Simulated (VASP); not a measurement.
Set up this calculation in VASP 6.6.1, as the native input.

| Item | Value |
| --- | --- |
| Task | single point |
| Functional | r2SCAN |
| Potentials or basis | VASP PAW PBE potentials, release 64 (Sn_d, Hf_pv) |
| Cutoff | 550 eV |
| k mesh | 8 × 8 × 8 |
| Occupations | fermi-dirac, width 0.1 eV |
| Spin | no spin polarisation |
| Dipole correction | no |
| Further INCAR settings | ALGO = Normal; EDIFF = 1e-06; NBANDS = 34 |

The system is HfSn3.

```
Sn Hf
1.0
     4.51692    0.00000    0.00000
     0.00000    4.51692    0.00000
     0.00000    0.00000    4.51692
Sn Hf
3 1
Direct
  0.00000 0.50000 0.50000
  0.50000 0.00000 0.50000
  0.50000 0.50000 0.00000
  0.00000 0.00000 0.00000
```

One way to write it, as run:

POSCAR

```
HfSn3
1.0
    4.5169170000      0.0000000000      0.0000000000
    0.0000000000      4.5169170000      0.0000000000
    0.0000000000      0.0000000000      4.5169170000
Sn Hf
3 1
Direct
    0.0000000000      0.5000000000      0.5000000000
    0.5000000000      0.0000000000      0.5000000000
    0.5000000000      0.5000000000      0.0000000000
    0.0000000000      0.0000000000      0.0000000000
```

INCAR.step1

```
  PREC = Accurate
  ENCUT = 550
  ISMEAR = -1
  SIGMA = 0.1
  LREAL = F
  LASPH = T
  NELM = 120
  NBANDS = 34
  GGA = PE
  ALGO = Normal
  EDIFF = 1E-5
  LWAVE = T
  LCHARG = F
  GGA_COMPAT = F
```

INCAR.step2

```
  PREC = Accurate
  ENCUT = 550
  EDIFF = 1E-6
  ISMEAR = -1
  SIGMA = 0.1
  LREAL = F
  LASPH = T
  NELM = 120
  ALGO = Normal
  ISIF = 2
  LWAVE = F
  LCHARG = F
  METAGGA = R2SCAN
  LMIXTAU = T
  NBANDS = 34
  ISTART = 1
  GGA_COMPAT = F
```

KPOINTS

```
Automatic mesh
0
Gamma
  8 8 8
```

Potentials or basis: VASP PAW PBE potentials, release 64 (Sn_d, Hf_pv).

Run with:

```sh
$ cat potpaw_PBE.64/Sn_d/POTCAR potpaw_PBE.64/Hf_pv/POTCAR > POTCAR
$ cp INCAR.step1 INCAR
$ mpirun -np 1 vasp_std > vasp.out
$ cp INCAR.step2 INCAR
$ mpirun -np 1 vasp_std > vasp.out
```

It gave:

| Quantity | Value |
| --- | --- |
| Pressure | 2.6 GPa |
| Band gap on the k mesh | zero (bands 26 and 27 overlap by 1.27 eV) |

Caveat: the PAW data sets were made with another functional, which shifts forces and pressure a little; spin-orbit coupling is left out, which moves the levels of the heavy elements.

Wall time 5.6 min on 1 thread of Intel(R) Xeon(R) Processor (Emerald Rapids), on a shared host, peak memory 0.28 GiB.
